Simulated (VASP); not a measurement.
Wanted: the native input for a VASP 6.6.1 run.

```
Task                   : single point
Functional             : PBE
Potentials or basis    : VASP PAW PBE potentials, release 64 (Si, O)
Cutoff                 : 520 eV
k mesh                 : 6 × 6 × 4
Occupations            : gaussian, width 0.02 eV
Spin                   : no spin polarisation
Dipole correction      : no
Further INCAR settings : ALGO = Normal; EDIFF = 1e-06; NBANDS = 44
```

The structure of SiO2 lies in POSCAR:

```
SiO2
1.0
    5.0559379537      0.0000000000      0.0000000000
   -2.5279689769      4.3785707079      0.0000000000
    0.0000000000      0.0000000000      8.2524754272
Si O
4 8
Direct
    0.3333333333      0.6666666667      0.0624424152
    0.6666666667      0.3333333333      0.5624424152
    0.3333333333      0.6666666667      0.4375575848
    0.6666666667      0.3333333333      0.9375575848
    0.3333333333      0.6666666667      0.2500000000
    0.6666666667      0.3333333333      0.7500000000
    0.5000000000      0.0000000000      0.0000000000
    0.5000000000      0.5000000000      0.5000000000
    0.0000000000      0.5000000000      0.0000000000
    0.5000000000      0.0000000000      0.5000000000
    0.5000000000      0.5000000000      0.0000000000
    0.0000000000      0.5000000000      0.5000000000
```

One way to write it, as run:

INCAR

```
SYSTEM = SiO2
PREC = Accurate
ENCUT = 520
EDIFF = 1E-6
ISMEAR = 0
SIGMA = 0.02
LREAL = .False.
LASPH = .True.
NELM = 60
ALGO = Normal
ISIF = 2
LWAVE = .False.
LCHARG = .True.
GGA = PE
LELF = .True.
LVHAR = .True.
NBANDS = 44
```

KPOINTS

```
regular mesh
0
Gamma
  6 6 4
  0 0 0
```

Potentials or basis: VASP PAW PBE potentials, release 64 (Si, O).

Command:

```bash
$ cat potpaw_PBE.64/Si/POTCAR potpaw_PBE.64/O/POTCAR > POTCAR
$ mpirun -np 1 vasp_std > vasp.out
```

It gave:

The pressure is 24.0 GPa. The largest force is 0.004 eV/Å and the band gap on the k mesh is 5.66 eV.

Caveat: the cell stands under pressure.

It took 110 s on 1 thread of Intel(R) Xeon(R) Platinum 8488C (Sapphire Rapids) (shared host), peak memory 0.36 GiB.
